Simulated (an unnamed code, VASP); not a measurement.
BP in VASP and in the unnamed code

```xyz
2
Lattice="0.0000 2.2690 2.2690 2.2690 0.0000 2.2690 2.2690 2.2690 0.0000" Properties=species:S:1:pos:R:3 pbc="T T T"
B     0.0000    0.0000    0.0000
P     3.4035    3.4035    3.5235
```

Alike in both runs: task single point; functional PBE; k mesh 15 × 15 × 15; occupations fermi-dirac, width 0.05 eV; no spin polarisation.

|  | VASP | unnamed code |
| --- | --- | --- |
| version | VASP 6.6.1 | unnamed code |
| potentials or method | VASP PAW PBE potentials, release 64 (B, P), cutoff 500 eV | all-electron LAPW, scalar-relativistic |

```tsv
	VASP	unnamed code	unnamed code less VASP
pressure (GPa)	2.2	2.3	+0.19
traceless stress, the component that is largest in VASP (GPa)	6.09	6.13	+0.044
rms of the force components (eV/Å)	1.295	1.299	+0.0038
```

Atom by atom the forces differ by 0.004 eV/Å (rms over components). The unnamed code ran all-electron here, and VASP with PAW potentials.
